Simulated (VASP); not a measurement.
Write the native input for VASP 6.6.1 that does the following.

```
Task                   : single point
Functional             : PBEsol
Potentials or basis    : VASP PAW PBE potentials, release 64 (Ti_sv)
Cutoff                 : 520 eV
k mesh                 : 13 × 13 × 1
Occupations            : fermi-dirac, width 0.08 eV
Spin                   : no spin polarisation
Dipole correction      : yes
Electric field (eV/Å)  : -0.3 eV/Å
Further INCAR settings : ALGO = Normal; EDIFF = 1e-06; NBANDS = 38; EFIELD = -0.3
```

The structure of Ti lies in POSCAR:

```
Ti
1.0
    2.9016173135      0.0000000000      0.0000000000
   -1.4508086568      2.5128743056      0.0000000000
    0.0000000000      0.0000000000     25.1816000000
Ti
5
Direct
    0.0000000000      0.0000000000      0.3220957446
    0.3333333333      0.6666666667      0.4070184690
    0.0000000000      0.0000000000      0.5000000363
    0.3333333333      0.6666666667      0.5929814985
    0.0000000000      0.0000000000      0.6779042514
```

The input as run:

INCAR

```
ALGO = Normal
DIPOL = 0.5 0.5 0.500
EDIFF = 1E-6
EFIELD = -0.3
ENCUT = 520
GGA = PS
IDIPOL = 3
ISIF = 2
ISMEAR = -1
LASPH = T
LCHARG = T
LDIPOL = T
LELF = T
LREAL = F
LVACPOTAV = T
LVHAR = T
LWAVE = F
NBANDS = 38
NELM = 60
PREC = Accurate
SIGMA = 0.08
```

KPOINTS

```
k-points
0
Gamma
  13 13 1
```

Potentials or basis: VASP PAW PBE potentials, release 64 (Ti_sv).

The run is started by

```bash
$ cat potpaw_PBE.64/Ti_sv/POTCAR > POTCAR
$ mpirun -np 1 vasp_std > vasp.out
```

It gave:

The largest force is 0.024 eV/Å and the band gap on the k mesh is zero (bands 30 and 31 overlap by 1.03 eV).

Caveat: the PAW data sets were made with another functional, which shifts forces and pressure a little.

It took 7 min on 1 thread of Intel(R) Xeon(R) Platinum 8259CL CPU @ 2.50GHz (Skylake/Cascade Lake), on a shared host, peak memory 0.37 GiB.
